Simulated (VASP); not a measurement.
# Te (P4/nmm) in VASP: a series of runs

Runs on Te. Level: PBE. Tasks: single point, relaxation of cell and atoms.

Everything below comes from runs of VASP 6.6.1. Logs are shortened: lines on timing, memory, paths and dates and some standing lists are left out, and cuts for length are marked.

**1. The cell of the first run**

Symmetry: P4/nmm, No. 129, tetragonal system. The conventional cell has a = 5.590 Å, b = 5.590 Å, c = 3.884 Å, α = 90.00°, β = 90.00°, γ = 90.00°. Te (site symmetry -4m2) has 14 Te at 3.15 to 3.95 Å within 4.1 Å. Within 4.1 Å of Te (site symmetry 4mm) lie 14 Te at 3.15 to 4.07 Å.

**2. Single point, PBE**

INCAR

```
PREC = Accurate
ENCUT = 500
EDIFF = 1E-6
ISMEAR = 0
SIGMA = 0.1
LREAL = F
LASPH = T
NELM = 120
ALGO = Normal
ISIF = 2
LWAVE = F
LCHARG = F
GGA = PE
NBANDS = 20
GGA_COMPAT = F
```

KPOINTS

```
Automatic mesh
0
Gamma
  4 4 4
```

POSCAR

```
Te
1.0
    5.5900965952      0.0000000000      0.0000000000
    0.0000000000      5.5900965952      0.0000000000
    0.0000000000      0.0000000000      3.8839044041
Te
4
Direct
    0.0000000000      0.0000000000      0.0000000000
    0.5000000000      0.5000000000      0.0000000000
    0.0000000000      0.5000000000      0.6245202790
    0.5000000000      0.0000000000      0.3754797210
```

Potentials or basis: VASP PAW PBE potentials, release 64 (Te).

Launch:

```sh
$ cat potpaw_PBE.64/Te/POTCAR > POTCAR
$ mpirun -np 1 vasp_std > vasp.out
```

OUTCAR:

```text
PREC = Accurate
   ENCUT = 500
   EDIFF = 1E-6
   ISMEAR = 0
   LREAL = F
   LASPH = T
   NELM = 120
   ISIF = 2
   GGA = PE

 ion  position               nearest neighbor table
   1  0.000  0.000  0.000-   3 3.15   4 3.15   3 3.15   4 3.15
   2  0.500  0.500  0.000-   3 3.15   4 3.15   4 3.15   3 3.15
   3  0.000  0.500  0.625-   1 3.15   2 3.15   1 3.15   2 3.15
   4  0.500  0.000  0.375-   1 3.15   2 3.15   2 3.15   1 3.15

  LATTYP: Found a simple tetragonal cell.
 ALAT       =     5.5900965952
 C/A-ratio  =     0.6947830575

  Lattice vectors:

 A1 = (   5.5900965952,   0.0000000000,   0.0000000000)
 A2 = (   0.0000000000,   5.5900965952,   0.0000000000)
 A3 = (   0.0000000000,   0.0000000000,   3.8839044041)

Analysis of symmetry for initial positions (statically):
=====================================================================
 Subroutine PRICEL returns:
 Original cell was already a primitive cell.

 Routine SETGRP: Setting up the symmetry group for a
 simple tetragonal supercell.

 Subroutine GETGRP returns: Found 16 space group operations
 (whereof  8 operations were pure point group operations)
 out of a pool of 16 trial point group operations.

The static configuration has the point symmetry D_2d.
 The point group associated with its full space group is D_4h.

Analysis of symmetry for dynamics (positions and initial velocities):
=====================================================================
 Subroutine PRICEL returns:
 Original cell was already a primitive cell.

 Routine SETGRP: Setting up the symmetry group for a
 simple tetragonal supercell.

 Subroutine GETGRP returns: Found 16 space group operations
 (whereof  8 operations were pure point group operations)
 out of a pool of 16 trial point group operations.

The dynamic configuration has the point symmetry D_2d.
 The point group associated with its full space group is D_4h.

 Subroutine INISYM returns: Found 16 space group operations
 (whereof  8 operations are pure point group operations),
 and found     1 'primitive' translations

----------------------------------------------------------------------------------------

                                     Primitive cell

  volume of cell :     121.3688

  direct lattice vectors                    reciprocal lattice vectors
     5.590096595  0.000000000  0.000000000     0.178887785  0.000000000  0.000000000
     0.000000000  5.590096595  0.000000000     0.000000000  0.178887785  0.000000000
     0.000000000  0.000000000  3.883904404     0.000000000  0.000000000  0.257472866

  length of vectors
     5.590096595  5.590096595  3.883904404     0.178887785  0.178887785  0.257472866

  position of ions in fractional coordinates (direct lattice)
     0.000000000  0.000000000  0.000000000
     0.500000000  0.500000000  0.000000000
     0.000000000  0.500000000  0.624520279
     0.500000000  0.000000000  0.375479721

  ion indices of the primitive-cell ions
   primitive index   ion index
                 1           1
                 2           2
                 3           3
                 4           4

----------------------------------------------------------------------------------------

 KPOINTS: Automatic mesh

Automatic generation of k-mesh.
 Grid dimensions read from file:
 generate k-points for:    4    4    4

 Generating k-lattice:

  Cartesian coordinates                     Fractional coordinates (reciprocal lattice)
     0.044721946  0.000000000  0.000000000     0.250000000  0.000000000  0.000000000
     0.000000000  0.044721946  0.000000000     0.000000000  0.250000000  0.000000000
     0.000000000  0.000000000  0.064368217     0.000000000  0.000000000  0.250000000

  Length of vectors
     0.044721946  0.044721946  0.064368217

  Shift w.r.t. Gamma in fractional coordinates (k-lattice)
     0.000000000  0.000000000  0.000000000

 Subroutine IBZKPT returns following result:
 ===========================================

 Found     18 irreducible k-points:

 Following reciprocal coordinates:
            Coordinates               Weight
  0.000000  0.000000  0.000000      1.000000
  0.250000  0.000000  0.000000      4.000000
  0.500000  0.000000  0.000000      2.000000
  0.250000  0.250000  0.000000      4.000000
  0.500000  0.250000  0.000000      4.000000
  0.500000  0.500000  0.000000      1.000000
[... 10 lines left out ...]
  0.500000  0.250000  0.500000      4.000000
  0.500000  0.500000  0.500000      1.000000
   k-points           NKPTS =     18   k-points in BZ     NKDIM =     18   number of bands    NBANDS=     20
   number of dos      NEDOS =    301   number of ions     NIONS =      4
   total plane-waves  NPLWV =  49392
   dimension x,y,z NGX =    42 NGY =   42 NGZ =   28
   dimension x,y,z NGXF=    84 NGYF=   84 NGZF=   56
   ions per type =               4
   NGX,Y,Z   is equivalent  to a cutoff of  12.49, 12.49, 11.99 a.u.
   NGXF,Y,Z  is equivalent  to a cutoff of  24.98, 24.98, 23.97 a.u.
 SYSTEM =  unknown system
   PREC   = accura    normal or accurate (medium, high low for compatibility)
   ISTART =      0    job   : 0-new  1-cont  2-samecut
   ICHARG =      2    charge: 1-file 2-atom 10-const
   ISPIN  =      1    spin polarized calculation?
   LNONCOLLINEAR =      F non collinear calculations
   LSORBIT =      F    spin-orbit coupling
   LASPH  =      T    aspherical Exc in radial PAW
   ENCUT  =  500.0 eV  36.75 Ry    6.06 a.u.  10.19 10.19  7.08*2*pi/ulx,y,z
   NELM   =    120;   NELMIN=  2; NELMDL= -5     # of ELM steps
   EDIFF  = 0.1E-05   stopping-criterion for ELM
   LREAL  =      F    real-space projection
   EDIFFG = 0.1E-04   stopping-criterion for IOM
   NSW    =      0    number of steps for IOM
   IBRION =     -1    ionic relax: 0-MD 1-quasi-New 2-CG
   NFREE  =      0    steps in history (QN), initial steepest desc. (CG)
   ISIF   =      2    stress and relaxation
   ISYM   =      2    0-nonsym 1-usesym 2-fastsym
   POTIM  = 0.5000    time-step for ionic-motion
   TEBEG  =    0.0;   TEEND  =   0.0 temperature during run
   PSTRESS=    0.0 pullay stress
   NELECT =      24.0000    total number of electrons
   NUPDOWN=      -1.0000    fix difference up-down
   EMIN   =  10.00;   EMAX   =-10.00  energy-range for DOS
   EFERMI =   0.00;   METHOD = LEGACY
   ISMEAR =     0;   SIGMA  =   0.10  broadening in eV -4-tet -1-fermi 0-gaus
   EFERMI_NEDOS =   21; number of points for ismear=-14 and -15
   IALGO  =     38    algorithm
   IMIX   =      4    mixing-type and parameters
     AMIX     =   0.40;   BMIX     =  1.00
     AMIX_MAG =   1.60;   BMIX_MAG =  1.00
  volume/ion in A,a.u.               =      30.34       204.76
  Fermi-wavevector in a.u.,A,eV,Ry     =   0.953768  1.802361 12.376864  0.909674
  Thomas-Fermi vector in A             =   2.082454
   LORBIT       =      0    0 simple, 1 ext, 2 COOP (PROOUT), +10 PAW based schemes
   GGA     = PE    functional components
   LHFCALC =     F    Hartree Fock is set to
   AEXX    =    0.0000 exact exchange contribution
   IVDW    =     0    specifies the selected vdW correction
   LEPSILON=     F    determine dielectric tensor
   LRPA    =     F    only Hartree local field effects (RPA)
 non-spin polarized calculation
 Gauss-broadening in eV      SIGMA  =   0.10
  energy-cutoff  :      500.00
  volume of cell :      121.37
 maximum number of plane-waves:      3116
 NGX is ok and might be reduce to    42

 number of electron      24.0000002 magnetization

 Free energy of the ion-electron system (eV)
  ---------------------------------------------------
  ext. energy  EPLUGINS =         0.00000000
  ---------------------------------------------------
  free energy    TOTEN  =       -11.32726571 eV

  energy without entropy =      -11.31864146  energy(sigma->0) =      -11.32295359

 E-fermi :   7.2461     XC(G=0):  -9.7424

 val. band max:        7.1905131806   @ k =   0.5000   0.0000   0.2500
 cond. band min:       7.3316172911   @ k =   0.0000   0.0000   0.2500
 fundamental gap:      0.1411041106
 Fermi energy:         7.2460739366

 k-point     1 :       0.0000    0.0000    0.0000
  band No.  band energies     occupation
      1      -6.5373      2.00000
      2      -3.8872      2.00000
      3      -3.7684      2.00000
      4      -1.5665      2.00000
      5       1.3199      2.00000
      6       1.3199      2.00000
[... 12 lines left out ...]
     19      12.8309      0.00000
     20      13.4948      0.00000

 k-point     2 :       0.2500    0.0000    0.0000
  band No.  band energies     occupation
      1      -6.2769      2.00000
      2      -4.4785      2.00000
      3      -3.5916      2.00000
      4      -2.0575      2.00000
      5       1.5806      2.00000
      6       2.4635      2.00000
[... 12 lines left out ...]
     19      13.0141      0.00000
     20      13.7046      0.00000

 k-point     3 :       0.5000    0.0000    0.0000
  band No.  band energies     occupation
      1      -5.5303      2.00000
      2      -5.5303      2.00000
      3      -2.9353      2.00000
      4      -2.9353      2.00000
      5       2.3158      2.00000
      6       2.3158      2.00000
[... 12 lines left out ...]
     19      13.4468      0.00000
     20      13.4522      0.00000

 k-point     4 :       0.2500    0.2500    0.0000
  band No.  band energies     occupation
      1      -6.0177      2.00000
      2      -4.2647      2.00000
      3      -4.1997      2.00000
      4      -2.6005      2.00000
      5       2.6230      2.00000
      6       2.7803      2.00000
[... 291 lines left out ...]
 k-point    17 :       0.5000    0.2500    0.5000
  band No.  band energies     occupation
      1      -4.2943      2.00000
      2      -4.2943      2.00000
      3      -3.3855      2.00000
      4      -3.3855      2.00000
      5       1.7417      2.00000
      6       1.7417      2.00000
[... 12 lines left out ...]
     19      13.7201      0.00000
     20      13.7201      0.00000

 k-point    18 :       0.5000    0.5000    0.5000
  band No.  band energies     occupation
      1      -3.8529      2.00000
      2      -3.8529      2.00000
      3      -3.8154      2.00000
      4      -3.8154      2.00000
      5       1.7102      2.00000
      6       1.7102      2.00000
[... 12 lines left out ...]
     19      12.6223      0.00000
     20      12.6223      0.00000

------------------------ aborting loop because EDIFF is reached ----------------------------------------

  FORCE on cell =-STRESS in cart. coord.  units (eV):
  Direction    XX          YY          ZZ          XY          YZ          ZX
  --------------------------------------------------------------------------------------
  -------------------------------------------------------------------------------------
  Total        0.0358435      0.0358435     -0.1555176      0.0000000      0.0000000      0.0000000
  in kB        0.4731667      0.4731667     -2.0529714      0.0000000      0.0000000      0.0000000
  external PRESSURE =      -0.3688793 kB  Pullay stress =       0.0000000 kB

 VOLUME and BASIS-vectors are now :
 -----------------------------------------------------------------------------
  energy-cutoff  :      500.00
  volume of cell :      121.37
      direct lattice vectors                 reciprocal lattice vectors
     5.590096595  0.000000000  0.000000000     0.178887785  0.000000000  0.000000000
     0.000000000  5.590096595  0.000000000     0.000000000  0.178887785  0.000000000
     0.000000000  0.000000000  3.883904404     0.000000000  0.000000000  0.257472866

 POSITION                                       TOTAL-FORCE (eV/Angst)
 -----------------------------------------------------------------------------------
      0.00000      0.00000      0.00000         0.000000     -0.000000      0.000000
      2.79505      2.79505      0.00000         0.000000      0.000000      0.000000
      0.00000      2.79505      2.42558        -0.000000     -0.000000     -0.015455
      2.79505      0.00000      1.45833         0.000000     -0.000000      0.015455
 -----------------------------------------------------------------------------------
    total drift:                               -0.000000     -0.000000      0.000000

  FREE ENERGIE OF THE ION-ELECTRON SYSTEM (eV)
  ---------------------------------------------------
  free  energy   TOTEN  =       -11.3272657115 eV

  energy  without entropy=      -11.3186414648  energy(sigma->0) =      -11.32295359
```

Run time: 52 s. Hardware: 1 thread of Intel Xeon 8481C, shared host; peak memory 0.22 GiB.

Results:

```
Free energy            : -11.3273 eV
Pressure               : 0.0 GPa
Largest force          : 0.015 eV/Å
Band gap on the k mesh : zero (bands 12 and 13 overlap by 2.25 eV)
```

Forces on the atoms (eV/Å):
```
Te   0.000  0.000  0.000
Te   0.000  0.000  0.000
Te   0.000  0.000 -0.015
Te   0.000  0.000  0.015
```

Stress tensor (GPa, compression positive):
```
 0.05  0.00  0.00
 0.00  0.05  0.00
 0.00  0.00 -0.21
```

Caveat: the k points lie up to 0.40 Å⁻¹ apart, too coarse for converged energies and pressures of a metal; spin-orbit coupling is left out, which moves the levels of the heavy elements.

**3. Relaxation of cell and atoms, PBE**

This run uses another cell than the first one, of 33.93 Å³/atom.

INCAR

```
SYSTEM = Te
  PREC = Accurate
  ENCUT = 500
  EDIFF = 1E-7
  ISMEAR = 0
  SIGMA = 0.1
  LREAL = .False.
  LASPH = .True.
  NELM = 120
  ALGO = Normal
  ISIF = 3
  LWAVE = .False.
  LCHARG = .False.
  GGA = PE
  IBRION = 2
  NSW = 90
  EDIFFG = -0.04
  GGA_COMPAT = .False.
  NELMIN = 4
```

KPOINTS

```
Automatic mesh
0
Gamma
  4 4 4
  0 0 0
```

POSCAR

```
Te
1.0
    5.8659680900      0.0000000000      0.0000000000
    0.0000000000      5.8659680900      0.0000000000
    0.0000000000      0.0000000000      3.9437164600
Te
4
Direct
    0.0000000000      0.0000000000      0.0000000000
    0.5000000000      0.5000000000      0.0000000000
    0.0000000000      0.5000000000      0.6250000000
    0.5000000000      0.0000000000      0.3750000000
```

Potentials or basis: VASP PAW PBE potentials, release 64 (Te).

Launch:

```sh
$ cat potpaw_PBE.64/Te/POTCAR > POTCAR
$ mpirun -np 1 vasp_std > vasp.out
```

It took 4.6 min on 1 thread of Intel Xeon 8481C, shared host; peak memory 0.26 GiB.

It converged, with:

```yaml
Free_energy: -11.3272 eV
Relaxed_volume: 30.42 Å³/atom
Relaxed_cell: a = 5.609 Å, b = 5.609 Å, c = 3.868 Å, α = 90.00°, β = 90.00°, γ = 90.00°
Space_group_after_relaxing_to_0.1_Å: P4/nmm (No. 129)
Energy_gained_by_relaxing: 61.1 meV/atom
Ionic_steps: 5
Pressure_after_relaxing: -0.1 GPa
Largest_force_after_relaxing: 0.018 eV/Å
Band_gap_on_the_k_mesh: zero (bands 12 and 13 overlap by 2.20 eV)
```

Forces on the atoms (eV/Å):
```
Te   0.000  0.000  0.000
Te   0.000  0.000  0.000
Te   0.000  0.000 -0.018
Te   0.000  0.000  0.018
```

Stress tensor (GPa, compression positive):
```
-0.16  0.00  0.00
 0.00 -0.16  0.00
 0.00  0.00  0.08
```

The path:
```
step  energy change (eV)  largest force (eV/Å)  pressure (GPa)  volume (Å³)
   1              0.0000                0.3612           -4.38       135.70
   2             -0.2288                0.1441            1.51       118.27
   3             -0.2436                0.0318            0.07       121.31
   4             -0.2435                0.0222           -0.05       121.59
   5             -0.2443                0.0176           -0.08       121.70
```

Final structure:
```
Te
1.0
     5.60923    0.00000    0.00000
     0.00000    5.60923    0.00000
     0.00000    0.00000    3.86796
Te
4
Direct
  0.00000 0.00000 0.00000
  0.50000 0.50000 0.00000
  0.00000 0.50000 0.62818
  0.50000 0.00000 0.37182
```

Levels at points of the mesh, in eV from the Fermi level:
| k point | band 10 | band 11 | band 12 | band 13 | band 14 | band 15 |
| --- | --- | --- | --- | --- | --- | --- |
| (0.00, 0.00, 0.00) | -0.67 | -0.09 | 1.24 | 2.30 | 2.30 | 2.33 |
| (0.50, 0.00, 0.00) | -1.77 | -0.17 | -0.17 | 0.80 | 0.80 | 2.37 |
| (0.50, 0.50, 0.00) | -1.69 | -1.10 | -1.10 | -0.21 | -0.21 | 0.37 |
| (0.00, 0.00, 0.50) | -3.29 | -2.22 | -1.76 | -0.65 | -0.65 | 0.22 |
| (0.50, 0.00, 0.50) | -3.60 | -0.98 | -0.98 | 0.22 | 0.22 | 1.02 |
| (0.50, 0.50, 0.50) | -0.51 | -0.32 | -0.32 | 1.35 | 1.35 | 1.36 |

Caveat: the k points lie up to 0.41 Å⁻¹ apart in the final cell, too coarse for converged energies and pressures of a metal; spin-orbit coupling is left out, which moves the levels of the heavy elements.

The gap in the log of VASP goes by the Fermi energy; the results here count the filled bands.